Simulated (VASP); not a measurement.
Write the native input for VASP 6.6.1 that does the following.

- Task: single point
- Functional: PBE
- Potentials or basis: VASP PAW PBE potentials, release 64 (Cr_pv)
- Cutoff: 520 eV
- k mesh: 18 × 18 × 18
- Occupations: methfessel-paxton, width 0.1 eV
- Spin: no spin polarisation
- Dipole correction: no
- Further INCAR settings: ALGO = Fast; EDIFF = 1e-06; NBANDS = 19

The structure of Cr lies in POSCAR:

```
Cr
1.0
    2.8336727524      0.0000000000      0.0000000000
    0.0000000000      2.8336727524      0.0000000000
    0.0000000000      0.0000000000      2.8558927701
Cr
2
Direct
    0.0000000000      0.0000000000      0.0000000000
    0.5000000000      0.5000000000      0.5000000000
```

The input as run:

INCAR

```
SYSTEM = Cr
PREC = Accurate
ENCUT = 520
EDIFF = 1E-6
ISMEAR = 1
SIGMA = 0.1
LREAL = .False.
LASPH = .True.
NELM = 60
ALGO = Fast
ISIF = 2
LWAVE = .False.
LCHARG = .True.
GGA = PE
LELF = .True.
LVHAR = .True.
NBANDS = 19
```

KPOINTS

```
regular mesh
0
Gamma
  18 18 18
  0 0 0
```

Potentials or basis: VASP PAW PBE potentials, release 64 (Cr_pv).

The run is started by

```console
$ cat potpaw_PBE.64/Cr_pv/POTCAR > POTCAR
$ mpirun -np 1 vasp_std > vasp.out
```

It gave:

| Item | Value |
| --- | --- |
| Pressure | 1.4 GPa |
| Band gap on the k mesh | zero (band 12 reaches 12.26 eV, above the bottom of band 13 at 10.68 eV) |

Caveat: the run has no spin polarisation.

It took 78 s on 1 thread of Intel(R) Xeon(R) 6975P-C (Granite Rapids), with other jobs on the host, peak memory 0.3 GiB.
